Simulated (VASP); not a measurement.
Here is a VASP 6.6.1 calculation.

Contents of INCAR:

```
  PREC = Accurate
  ENCUT = 600
  EDIFF = 1E-6
  ISMEAR = 0
  SIGMA = 0.1
  LREAL = False
  LASPH = True
  NELM = 200
  ALGO = Normal
  ISIF = 2
  LWAVE = False
  LCHARG = True
  ISPIN = 2
  MAGMOM = 1 0 0 0
  LORBIT = 11
  LMAXMIX = 4
  GGA = PE
  LELF = True
  LVHAR = True
  NBANDS = 30
  GGA_COMPAT = False
```

File KPOINTS:

```
Automatic mesh
0
Gamma
  6 6 4
```

Contents of POSCAR:

```
RuBrF2
1.0
    2.7605577352      0.0000000000      0.0000000000
    0.0000000000      2.7605577352      0.0000000000
    0.0000000000      0.0000000000      9.2781821015
Ru Br F
1 1 2
Direct
    0.0000000000      0.0000000000      0.1004721106
    0.0000000000      0.0000000000      0.8349712457
    0.0000000000      0.0000000000      0.3000938695
    0.0000000000      0.0000000000      0.6204085142
```

Potentials or basis: VASP PAW PBE potentials, release 64 (Ru_pv, Br, F).

Command:

```console
$ cat potpaw_PBE.64/Ru_pv/POTCAR potpaw_PBE.64/Br/POTCAR potpaw_PBE.64/F/POTCAR > POTCAR
$ mpirun -np 1 vasp_std > vasp.out
```

(1) Predict the site moments.

(2) What does it give for the pressure?

## Answers

(1) Ru +0.32; Br -0.01; F +0.03, -0.01 μB.

(2) 0.2 GPa.

Caveat: the k points lie up to 0.38 Å⁻¹ apart; a moment this small can come from the mesh or the smearing; an empty level that is flat over the whole mesh can mark a ghost state of the potentials, or a narrow d or f band; this functional lacks dispersion, which binds layers or chains, so the pressure and a relaxed spacing across them are unreliable.

Time and hardware: the PBE single point behind this (4 atoms in its input) took 4.3 min of wall time on one MPI rank of virtual AMD Turin. The machine was shared, so the time is rough.
